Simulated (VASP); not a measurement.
# Al3Co4H in VASP: relaxation of the atoms with PBEsol

Aim: the relaxation of the atoms of Al3Co4H with PBEsol.

Everything below comes from runs of VASP 6.6.1. Logs are shortened: lines on timing, memory, paths and dates and some standing lists are left out, and cuts for length are marked.

## (1) The cell of the first run

The cell holds a slab with vacuum, 8 atoms: a = 2.823 Å, b = 2.823 Å, c = 27.468 Å, α = 90.00°, β = 90.00°, γ = 90.00°.

## (2) Relaxation of the atoms, PBEsol

Input file INCAR:

```
SYSTEM = Al3Co4H
PREC     = Accurate       ! precision mode
ENCUT    = 520            ! plane-wave cutoff, eV
EDIFF    = 1E-6           ! SCF threshold, eV
ISMEAR   = 0              ! smearing method
SIGMA    = 0.1            ! smearing width, eV
LREAL    = .FALSE.        ! projectors in reciprocal space
LASPH    = .TRUE.         ! aspherical terms in the spheres
NELM     = 80             ! most SCF steps
ALGO     = Fast           ! electronic algorithm
ISIF     = 2              ! what is computed and relaxed
LWAVE    = .FALSE.        ! write WAVECAR
LCHARG   = .FALSE.        ! write CHGCAR
LDIPOL   = .TRUE.       
IDIPOL   = 3            
DIPOL    = 0.5 0.5 0.483
GGA      = PS             ! functional
IBRION   = 2              ! ionic algorithm
NSW      = 90             ! ionic steps
EDIFFG   = -0.03          ! ionic threshold
```

Input file KPOINTS:

```
regular mesh
0
G
  10 10 1
  0 0 0
```

Input file POSCAR:

```
Al3Co4H
1.0
    2.8225855360      0.0000000000      0.0000000000
    0.0000000000      2.8225855360      0.0000000000
    0.0000000000      0.0000000000     27.4677566081
Co Al H
4 3 1
Selective dynamics
Direct
    0.5000000000      0.5000000000      0.3094537396  F F F
    0.5000000000      0.5000000000      0.4122136983  F F F
    0.5000000000      0.5000000000      0.5138768468  T T T
    0.5000000000      0.5000000000      0.6131193385  T T T
    0.0000000000      0.0000000000      0.3608337189  F F F
    0.0000000000      0.0000000000      0.4634654976  T T T
    0.0000000000      0.0000000000      0.5671757012  T T T
    0.0000000000      0.0000000000      0.6225849823  T T T
```

Potentials or basis: VASP PAW PBE potentials, release 64 (Co, Al, H).

Command:

```bash
$ cat potpaw_PBE.64/Co/POTCAR potpaw_PBE.64/Al/POTCAR potpaw_PBE.64/H/POTCAR > POTCAR
$ mpirun -np 1 vasp_std > vasp.out
```

OUTCAR:

```text
SYSTEM = Al3Co4H
   PREC = Accurate
   ENCUT = 520
   EDIFF = 1E-6
   ISMEAR = 0
   LREAL = .FALSE.
   LASPH = .TRUE.
   NELM = 80
   ISIF = 2
   GGA = PS
   IBRION = 2
   NSW = 90
   EDIFFG = -0.03

 ion  position               nearest neighbor table
   1  0.500  0.500  0.309-   5 2.44   5 2.44   5 2.44   5 2.44   2 2.82
   2  0.500  0.500  0.412-   6 2.44   6 2.44   6 2.44   6 2.44   5 2.44   5 2.44   5 2.44   5 2.44
                             3 2.79   1 2.82
   3  0.500  0.500  0.514-   6 2.43   6 2.43   6 2.43   6 2.43   7 2.48   7 2.48   7 2.48   7 2.48
                             4 2.73   2 2.79
   4  0.500  0.500  0.613-   7 2.36   7 2.36   7 2.36   7 2.36   3 2.73
   5  0.000  0.000  0.361-   1 2.44   1 2.44   1 2.44   1 2.44   2 2.44   2 2.44   2 2.44   2 2.44
                             6 2.82
   6  0.000  0.000  0.463-   3 2.43   3 2.43   3 2.43   3 2.43   2 2.44   2 2.44   2 2.44   2 2.44
                             5 2.82   7 2.85
   7  0.000  0.000  0.567-   8 1.52   4 2.36   4 2.36   4 2.36   4 2.36   3 2.48   3 2.48   3 2.48
                             3 2.48   6 2.85
   8  0.000  0.000  0.623-   7 1.52

  LATTYP: Found a simple tetragonal cell.
 ALAT       =     2.8225855360
 C/A-ratio  =     9.7314169076

  Lattice vectors:

 A1 = (   2.8225855360,   0.0000000000,   0.0000000000)
 A2 = (   0.0000000000,   2.8225855360,   0.0000000000)
 A3 = (   0.0000000000,   0.0000000000,  27.4677566081)

Analysis of symmetry for initial positions (statically):
=====================================================================
 Subroutine PRICEL returns:
 Original cell was already a primitive cell.

 Routine SETGRP: Setting up the symmetry group for a
 simple tetragonal supercell.

 Subroutine GETGRP returns: Found  8 space group operations
 (whereof  8 operations were pure point group operations)
 out of a pool of 16 trial point group operations.

The static configuration has the point symmetry C_4v.

Analysis of symmetry for dynamics (positions and initial velocities):
=====================================================================
 Subroutine PRICEL returns:
 Original cell was already a primitive cell.

 Routine SETGRP: Setting up the symmetry group for a
 simple tetragonal supercell.

 Subroutine GETGRP returns: Found  8 space group operations
 (whereof  8 operations were pure point group operations)
 out of a pool of 16 trial point group operations.

The dynamic configuration has the point symmetry C_4v.

Analysis of constrained symmetry for selective dynamics:
=====================================================================
 Subroutine PRICEL returns:
 Original cell was already a primitive cell.

 Routine SETGRP: Setting up the symmetry group for a
 simple tetragonal supercell.

 Subroutine GETGRP returns: Found  8 space group operations
 (whereof  8 operations were pure point group operations)
 out of a pool of 16 trial point group operations.

The constrained configuration has the point symmetry C_4v.

 Subroutine INISYM returns: Found  8 space group operations
 (whereof  8 operations are pure point group operations),
 and found     1 'primitive' translations

----------------------------------------------------------------------------------------

                                     Primitive cell

  volume of cell :     218.8353

  direct lattice vectors                    reciprocal lattice vectors
     2.822585536  0.000000000  0.000000000     0.354285100  0.000000000  0.000000000
     0.000000000  2.822585536  0.000000000     0.000000000  0.354285100  0.000000000
     0.000000000  0.000000000 27.467756608     0.000000000  0.000000000  0.036406322

  length of vectors
     2.822585536  2.822585536 27.467756608     0.354285100  0.354285100  0.036406322

  position of ions in fractional coordinates (direct lattice)
     0.500000000  0.500000000  0.309453740
     0.500000000  0.500000000  0.412213698
     0.500000000  0.500000000  0.513876847
     0.500000000  0.500000000  0.613119338
     0.000000000  0.000000000  0.360833719
     0.000000000  0.000000000  0.463465498
     0.000000000  0.000000000  0.567175701
     0.000000000  0.000000000  0.622584982

  ion indices of the primitive-cell ions
   primitive index   ion index
                 1           1
                 2           2
                 3           3
                 4           4
                 5           5
                 6           6
                 7           7
                 8           8

----------------------------------------------------------------------------------------

 KPOINTS: regular mesh

Automatic generation of k-mesh.
 Grid dimensions read from file:
 generate k-points for:   10   10    1

 Generating k-lattice:

  Cartesian coordinates                     Fractional coordinates (reciprocal lattice)
     0.035428510  0.000000000  0.000000000     0.100000000  0.000000000  0.000000000
     0.000000000  0.035428510  0.000000000     0.000000000  0.100000000  0.000000000
     0.000000000  0.000000000  0.036406322     0.000000000  0.000000000  1.000000000

  Length of vectors
     0.035428510  0.035428510  0.036406322

  Shift w.r.t. Gamma in fractional coordinates (k-lattice)
     0.000000000  0.000000000  0.000000000

 Subroutine IBZKPT returns following result:
 ===========================================

 Found     21 irreducible k-points:

 Following reciprocal coordinates:
            Coordinates               Weight
  0.000000  0.000000  0.000000      1.000000
  0.100000  0.000000  0.000000      4.000000
  0.200000  0.000000  0.000000      4.000000
  0.300000  0.000000  0.000000      4.000000
  0.400000  0.000000  0.000000      4.000000
  0.500000  0.000000  0.000000      2.000000
[... 13 lines left out ...]
  0.500000  0.400000  0.000000      4.000000
  0.500000  0.500000  0.000000      1.000000
   k-points           NKPTS =     21   k-points in BZ     NKDIM =     21   number of bands    NBANDS=     28
   number of dos      NEDOS =    301   number of ions     NIONS =      8
   total plane-waves  NPLWV = 120960
   dimension x,y,z NGX =    24 NGY =   24 NGZ =  210
   dimension x,y,z NGXF=    48 NGYF=   48 NGZF=  420
   ions per type =               4   3   1
   NGX,Y,Z   is equivalent  to a cutoff of  14.14, 14.14, 12.71 a.u.
   NGXF,Y,Z  is equivalent  to a cutoff of  28.27, 28.27, 25.42 a.u.
 SYSTEM =  Al3Co4H
   PREC   = accura    normal or accurate (medium, high low for compatibility)
   ISTART =      0    job   : 0-new  1-cont  2-samecut
   ICHARG =      2    charge: 1-file 2-atom 10-const
   ISPIN  =      1    spin polarized calculation?
   LNONCOLLINEAR =      F non collinear calculations
   LSORBIT =      F    spin-orbit coupling
   LASPH  =      T    aspherical Exc in radial PAW
   ENCUT  =  520.0 eV  38.22 Ry    6.18 a.u.   5.25  5.25 51.07*2*pi/ulx,y,z
   NELM   =     80;   NELMIN=  2; NELMDL= -5     # of ELM steps
   EDIFF  = 0.1E-05   stopping-criterion for ELM
   LREAL  =      F    real-space projection
   EDIFFG = -.3E-01   stopping-criterion for IOM
   NSW    =     90    number of steps for IOM
   IBRION =      2    ionic relax: 0-MD 1-quasi-New 2-CG
   NFREE  =      1    steps in history (QN), initial steepest desc. (CG)
   ISIF   =      2    stress and relaxation
   ISYM   =      2    0-nonsym 1-usesym 2-fastsym
   POTIM  = 0.5000    time-step for ionic-motion
   TEBEG  =    0.0;   TEEND  =   0.0 temperature during run
   PSTRESS=    0.0 pullay stress
   NELECT =      46.0000    total number of electrons
   NUPDOWN=      -1.0000    fix difference up-down
   EMIN   =  10.00;   EMAX   =-10.00  energy-range for DOS
   EFERMI =   0.00;   METHOD = LEGACY
   ISMEAR =     0;   SIGMA  =   0.10  broadening in eV -4-tet -1-fermi 0-gaus
   EFERMI_NEDOS =   21; number of points for ismear=-14 and -15
   IALGO  =     68    algorithm
   IMIX   =      4    mixing-type and parameters
     AMIX     =   0.40;   BMIX     =  1.00
     AMIX_MAG =   1.60;   BMIX_MAG =  1.00
  volume/ion in A,a.u.               =      27.35       184.60
  Fermi-wavevector in a.u.,A,eV,Ry     =   0.973393  1.839446 12.891443  0.947494
  Thomas-Fermi vector in A             =   2.103769
   LORBIT       =      0    0 simple, 1 ext, 2 COOP (PROOUT), +10 PAW based schemes
   GGA     = PS    functional components
   LHFCALC =     F    Hartree Fock is set to
   AEXX    =    0.0000 exact exchange contribution
   IVDW    =     0    specifies the selected vdW correction
   LEPSILON=     F    determine dielectric tensor
   LRPA    =     F    only Hartree local field effects (RPA)
 conjugate gradient relaxation of ions
 non-spin polarized calculation
 RMM-DIIS sequential band-by-band and
 Gauss-broadening in eV      SIGMA  =   0.10
  energy-cutoff  :      520.00
  volume of cell :      218.84
 maximum number of plane-waves:      5967
 NGX is ok and might be reduce to    24
   NGX = 11   NGY = 11   NGZ =103

--------------------------------------- Ionic step        1  -------------------------------------------

 number of electron      45.9999985 magnetization

 Free energy of the ion-electron system (eV)
  ---------------------------------------------------
  ext. energy  EPLUGINS =         0.00000000
  ---------------------------------------------------
  free energy    TOTEN  =       -46.52628898 eV

  energy without entropy =      -46.48478242  energy(sigma->0) =      -46.50553570

------------------------ aborting loop because EDIFF is reached ----------------------------------------

  FORCE on cell =-STRESS in cart. coord.  units (eV):
  Direction    XX          YY          ZZ          XY          YZ          ZX
  --------------------------------------------------------------------------------------
  -------------------------------------------------------------------------------------
  Total       -4.2844268     -4.2844268      4.9520970      0.0000000     -0.0000000      0.0000000
  in kB      -31.3679326    -31.3679326     36.2562021      0.0000000     -0.0000000      0.0000000
  external PRESSURE =      -8.8265543 kB  Pullay stress =       0.0000000 kB
[... 107 lines left out ...]
  FREE ENERGIE OF THE ION-ELECTRON SYSTEM (eV)
  ---------------------------------------------------
  free  energy   TOTEN  =       -46.9521676997 eV

  energy  without entropy=      -46.9111093343  energy(sigma->0) =      -46.93163852

 vacuum level on the upper side and lower side of the slab       (xc-potential included)        -0.014        -0.292

 dipolmoment           0.000000      0.000000     -0.027530 electrons x Angstroem

[... ionic steps 4 to 12 ...]

--------------------------------------- Ionic step       13  -------------------------------------------

 number of electron      45.9999983 magnetization

------------------------ aborting loop because EDIFF is reached ----------------------------------------
[... 79 lines left out ...]
--------------------------------------- Ionic step       15  -------------------------------------------

 number of electron      45.9999984 magnetization

 dipolmoment           0.000000      0.000000      0.014064 electrons x Angstroem

 Free energy of the ion-electron system (eV)
  ---------------------------------------------------
  ext. energy  EPLUGINS =         0.00000000
  ---------------------------------------------------
  free energy    TOTEN  =       -47.02941852 eV

  energy without entropy =      -46.98589875  energy(sigma->0) =      -47.00765864

 E-fermi :   0.8851     XC(G=0):  -5.4354

 val. band max:        0.8830453892   @ k =   0.1000   0.0000   0.0000
 cond. band min:       0.8982899594   @ k =   0.1000   0.1000   0.0000
 fundamental gap:      0.0152445703
 Fermi energy:         0.8850709092

 k-point     1 :       0.0000    0.0000    0.0000
  band No.  band energies     occupation
      1      -9.9409      2.00000
      2      -9.0745      2.00000
      3      -7.6646      2.00000
      4      -5.7990      2.00000
      5      -3.7931      2.00000
      6      -2.3477      2.00000
[... 640 lines left out ...]
     27       3.5141      0.00000
     28       3.6006      0.00000

------------------------ aborting loop because EDIFF is reached ----------------------------------------

 vacuum level on the upper side and lower side of the slab       (xc-potential included)         0.148        -0.164

  FORCE on cell =-STRESS in cart. coord.  units (eV):
  Direction    XX          YY          ZZ          XY          YZ          ZX
  --------------------------------------------------------------------------------------
  -------------------------------------------------------------------------------------
  Total       -5.6862160     -5.6862160     -0.8496427      0.0000000      0.0000000      0.0000000
  in kB      -41.6309692    -41.6309692     -6.2205603      0.0000000      0.0000000      0.0000000
  external PRESSURE =     -29.8274995 kB  Pullay stress =       0.0000000 kB
[... 23 lines left out ...]
  FREE ENERGIE OF THE ION-ELECTRON SYSTEM (eV)
  ---------------------------------------------------
  free  energy   TOTEN  =       -47.0294185172 eV

  energy  without entropy=      -46.9858987534  energy(sigma->0) =      -47.00765864

 reached required accuracy - stopping structural energy minimisation

 vacuum level on the upper side and lower side of the slab         5.751         5.434
```

Wall time 59 min (1 thread of Oxide Virtual Turin-like, shared host); peak memory 0.41 GiB.

What came out:

```
Free energy               : -47.0294 eV
Energy gained by relaxing : 62.9 meV/atom
Ionic steps               : 15
Band gap on the k mesh    : zero (bands 23 and 24 overlap by 0.85 eV)
```

The path:
```tsv
step	energy change (eV)	largest force on free atoms (eV/Å)	pressure (GPa)
1	0.0000	3.7925	-0.88
2	-0.4053	1.2146	-1.86
3	-0.4259	0.5716	-1.81
4	-0.4602	0.4282	-1.91
5	-0.4786	0.2381	-2.00
6	-0.4787	0.2294	-1.98
7	-0.4837	0.1042	-2.07
8	-0.4849	0.2039	-2.14
9	-0.4884	0.1619	-2.22
10	-0.4961	0.1286	-2.44
11	-0.4983	0.2231	-2.87
12	-0.4995	0.1885	-2.74
13	-0.5025	0.0681	-2.89
14	-0.5027	0.0721	-2.93
15	-0.5031	0.0114	-2.98
```

Final structure:
```
Co Al H
1.0
     2.82259    0.00000    0.00000
     0.00000    2.82259    0.00000
     0.00000    0.00000   27.46776
Co Al H
4 3 1
Direct
  0.50000 0.50000 0.30945
  0.50000 0.50000 0.41221
  0.50000 0.50000 0.51473
  0.50000 0.50000 0.61823
  0.00000 0.00000 0.36083
  0.00000 0.00000 0.46352
  0.00000 0.00000 0.56658
  0.00000 0.00000 0.63525
```

Caveat: the PAW data sets were made with another functional, which shifts forces and pressure a little; the run has no spin polarisation. Spin polarisation is off, so any magnetic state and its effect on volume and gap are missing.
